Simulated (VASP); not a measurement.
AcS, 2 atoms in the cell. The structure is cubic, space group F-43m (No. 216). The conventional cell has a = 6.774 Å, b = 6.774 Å, c = 6.774 Å, α = 90.00°, β = 90.00°, γ = 90.00°. Ac (site symmetry -43m) has 4 S at 2.93 Å within 3.9 Å. S (site symmetry -43m) has 4 Ac at 2.93 Å within 3.9 Å. 

```yaml
Program: VASP 6.6.1
Task: single point
Functional: r2SCAN
Potentials_or_basis: VASP PAW PBE potentials, release 64 (Ac, S)
Cutoff: 520 eV
k_mesh: 10 × 10 × 10
Occupations: gaussian, width 0.05 eV
Spin: no spin polarisation
Dipole_correction: no
Further_INCAR_settings: ALGO = Normal; EDIFF = 1e-07; NBANDS = 16
```

Potentials or basis: VASP PAW PBE potentials, release 64 (Ac, S).

Run with:

```bash
$ cat potpaw_PBE.64/Ac/POTCAR potpaw_PBE.64/S/POTCAR > POTCAR
$ cp INCAR.step1 INCAR
$ mpirun -np 1 vasp_std > vasp.out
$ cp INCAR.step2 INCAR
$ mpirun -np 1 vasp_std > vasp.out
```

Hardware: 1 thread of AMD EPYC 7R43 64-Core Processor (Zen 3), with other jobs on the host.

How long does it take, and how much memory?

Wall time 8.5 min on 1 thread of AMD EPYC 7R43 64-Core Processor (Zen 3), on a shared host, peak memory 0.24 GiB. Counts: k points 47.
